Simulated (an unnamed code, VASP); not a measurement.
## One calculation of TiZn3, two programs

```xyz
4
Lattice="3.9322 0.0197 0.0197 0.0197 3.9322 0.0197 0.0197 0.0197 3.9322" Properties=species:S:1:pos:R:3 pbc="T T T"
Ti    0.0000    0.0000    0.0000
Zn    0.0197    1.9759    1.9759
Zn    1.9759    0.0197    1.9759
Zn    1.9759    1.9759    0.0197
```

Change from the starting cell: equal xy, yz and zx shear strains of +1 %.

Alike in both runs: task single point; functional LDA; k mesh 9 × 9 × 9; occupations fermi-dirac, width 0.05 eV; no spin polarisation.

```csv
,VASP,unnamed code
version,VASP 6.6.1,unnamed code
potentials or method,"VASP PAW LDA potentials, release 64 (Ti_sv, Zn), cutoff 520 eV","all-electron LAPW, scalar-relativistic"
```

VASP gave:

* pressure (GPa): -9.4
* traceless stress, the component that is largest in VASP (GPa): -0.66

Q: Estimate the unnamed code's values.

A: Pressure (GPa): -9.9; traceless stress, the component that is largest in VASP (GPa): -0.65.

LDA's correlation is that of Perdew and Zunger in VASP and of Perdew and Wang (1992) in the unnamed code. The unnamed code ran all-electron here, and VASP with PAW potentials.

Cost of the runs:

|  | VASP | unnamed code |
| --- | --- | --- |
| wall time | not given | 66 s |
| run on | 1 core | 1 thread |
| processor | virtual AMD Turin | Arm Neoverse V2 |
| launch command | `mpirun -np 1 vasp_std > vasp.out` | `dft run input.yaml --threads 1 --pin off --max-ram 4096MiB --backend cpu --events-out ev --progress --plain --runs-dir out` |

Each time is that of a single run on a shared host, so it is rough. A time includes anything else that the run computed. The unnamed code was a development build.
